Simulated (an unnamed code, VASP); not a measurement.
## Cu: VASP beside the unnamed code

File INCAR:

```
PREC = Accurate ; ENCUT = 520
EDIFF = 1E-6 ; ISMEAR = 0
SIGMA = 0.15 ; LREAL = False
LASPH = True ; NELM = 80
ALGO = Normal ; ISIF = 2
LWAVE = False ; LCHARG = False
NBANDS = 12
```

KPOINTS

```
regular mesh
0
Gamma
  24 24 24
```

POSCAR

```
Cu
1.0
   -1.3704531154      1.3704531154      1.3675751639
    1.3704531154     -1.3704531154      1.3675751639
    1.3704531154      1.3704531154     -1.3675751639
Cu
1
Direct
    0.0000000000      0.0000000000      0.0000000000
```

Input for the unnamed code:

```yaml
crystal:
  lattice:
    - [-1.3704531154, 1.3704531154, 1.3675751639]
    - [1.3704531154, -1.3704531154, 1.3675751639]
    - [1.3704531154, 1.3704531154, -1.3675751639]
  atoms:
    - { symbol: Cu, position: [0.0, 0.0, 0.0] }
basis:
  ecutwfc: 520.0
kpoints:
  mp_grid: { grid: [24, 24, 24] }
hamiltonian:
  xc: lda
  pseudopotentials: { kind: paw, paw: { folder: soft_1 } }
scf:
  occupations: { method: gaussian, width: 0.15 }
output:
  forces: true
  stress: true
  eigenvalues: true
```

Alike in both runs: task single point; functional LDA; k mesh 24 × 24 × 24; occupations gaussian, width 0.15 eV; no spin polarisation.

|  | VASP | unnamed code |
| --- | --- | --- |
| version | VASP 6.6.1 | unnamed code |
| potentials or method | VASP PAW LDA potentials, release 64 (Cu) | scalar-relativistic, plane waves, PAW |
| plane-wave cutoff (eV) | 520 | 520 |
| valence electrons in the cell | 11 | 19 |

```tsv
	VASP	unnamed code	unnamed code less VASP
gap on the k mesh at the Fermi level (eV)	none	none	-
pressure (GPa)	14.3	13.3	-0.98
```

The unnamed code warns that its potentials were made for another functional, while VASP's fit it. LDA's correlation is that of Perdew and Zunger in VASP and of Perdew and Wang (1992) in the unnamed code. A gap of «none» marks a metal or a gap that the smearing closes. VASP's potentials hold 11 valence electrons a cell and the unnamed code's 19, so a difference there can come from the potentials and not from the codes.

Run times:

|  | VASP | unnamed code |
| --- | --- | --- |
| wall time | not given | 4 s |
| run on | 1 core | 1 thread |
| processor | AMD EPYC 7R13 (Zen 3) | AMD EPYC 9R45 (Zen 5) |
| launch command | `mpirun -np 1 vasp_std > vasp.out` | `dft run input.yaml --threads 1 --pin off --max-ram 2048MiB --backend cpu --events-out ev --progress --plain --runs-dir out` |

Each run was timed once on a host shared with other jobs, which can slow it. A run may also have computed things that aren't shown. The unnamed code was a development build. These times show the scale of the cost.
